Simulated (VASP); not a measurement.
Hf, 1 atom in the cell. The structure is cubic, space group Im-3m (No. 229). The conventional cell has a = 3.166 Å, b = 3.166 Å, c = 3.166 Å, α = 90.00°, β = 90.00°, γ = 90.00°. Hf (site symmetry m-3m) has 14 Hf at 2.74 to 3.17 Å within 3.6 Å. This isn't the form of Hf at room conditions, which is hcp.

```yaml
Program: VASP 6.6.1
Task: relaxation of cell and atoms
Functional: PBEsol
Potentials_or_basis: VASP PAW PBE potentials, release 64 (Hf_pv)
Cutoff: 500 eV
k_mesh: 18 × 18 × 18
Occupations: gaussian, width 0.1 eV
Spin: no spin polarisation
Target_pressure: 30 GPa
Dipole_correction: no
Further_INCAR_settings: ALGO = Normal; EDIFF = 1e-07; IBRION = 2; EDIFFG = -0.004; NSW = 70; ISIF = 3
```

Potentials or basis: VASP PAW PBE potentials, release 64 (Hf_pv).

The run is started by

```bash
$ cat potpaw_PBE.64/Hf_pv/POTCAR > POTCAR
$ mpirun -np 1 vasp_std > vasp.out
```

Hardware: 1 thread of Intel Xeon 8481C, with other jobs on the host.

Question: How long does it take, and how much memory?

Answer: It took 2.9 min on 1 thread of Intel Xeon 8481C, on a shared host, peak memory 0.15 GiB. Counts: scf iterations 86, k points 195, ion steps 17.
